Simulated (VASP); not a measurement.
Mn2As2H:

```
As Mn H
1.0
     1.99158    3.44951    0.00000
    -1.99158    3.44951    0.00000
     0.00000    0.00000    6.56382
As Mn H
2 2 1
Direct
  0.33330 0.33340 0.26000
  0.66670 0.66660 0.74000
  0.33330 0.33340 0.62000
  0.66670 0.66660 0.38000
  0.00000 0.00000 0.00000
```

- Program: VASP 6.6.1
- Task: relaxation of cell and atoms
- Functional: PBE
- Potentials or basis: VASP PAW PBE potentials, release 64 (As, Mn_pv, H)
- Cutoff: 600 eV
- k mesh: 5 × 5 × 3
- Occupations: fermi-dirac, width 0.1255 eV
- Spin: no spin polarisation
- Hubbard terms: Mn d U = 6.0 eV

At the start: pressure -8.3 GPa; volume 18.04 Å³/atom.

Problem. Where does the relaxation end?

Solution. Over 20 steps the energy falls by 112.9 meV/atom and the volume is 14.73 Å³/atom (-18.4 %); space group P-3m1 (No. 164, to 0.1 Å) before and after.

Step by step:
```csv
step,energy change (eV),largest force (eV/Å),pressure (GPa),volume (Å³)
1,0.0000,0.2600,-8.34,90.19
2,-0.3779,1.2243,1.28,78.46
3,-0.3790,1.1667,0.67,78.94
4,-0.4590,0.2572,1.57,77.44
5,-0.4590,0.2657,1.46,77.47
6,-0.5047,0.0253,-1.86,78.48
7,-0.5057,0.0156,-2.35,78.64
8,-0.5292,0.4144,-0.18,76.59
9,-0.5292,0.4171,-0.18,76.58
10,-0.5474,0.2961,0.14,75.45
11,-0.5553,0.1109,1.88,72.10
12,-0.5604,0.1405,1.17,73.39
13,-0.5594,0.0995,-1.58,74.32
14,-0.5643,0.0502,-0.21,73.81
15,-0.5643,0.0463,-0.21,73.80
16,-0.5641,0.0430,0.11,73.70
17,-0.5643,0.0510,-0.15,73.79
18,-0.5646,0.0368,0.02,73.65
19,-0.5646,0.0224,-0.04,73.70
20,-0.5647,0.0099,0.05,73.63
```

Final structure:
```yaml
crystal:
  lattice:
    - [1.89304, 3.27884, 0.00000]
    - [-1.89216, 3.27833, 0.00152]
    - [-0.00254, 0.00147, 5.93326]
  atoms:
    - { symbol: As, position: [0.33316, 0.33368, 0.23023] }
    - { symbol: As, position: [0.66684, 0.66632, 0.76977] }
    - { symbol: Mn, position: [0.33337, 0.33326, 0.62320] }
    - { symbol: Mn, position: [0.66663, 0.66674, 0.37680] }
    - { symbol: H, position: [0.00000, 0.00000, 0.00000] }
```

Caveat: the k points lie up to 0.38 Å⁻¹ apart in the final cell, too coarse for converged energies and pressures of a metal; the volume moved by over 15 % at a fixed basis, so the end points are rough; the run has no spin polarisation; U without spin polarisation on a metal has little footing; the U is typed as a test and isn't derived for this compound.

Timing: the PBE+U cell relaxation behind this (5 atoms in its input) took 53 min (wall time) on one MPI rank of AMD EPYC 7R43 (Zen 3). The command was `mpirun -np 1 vasp_std > vasp.out`. The host was shared with other jobs, which can slow a run.
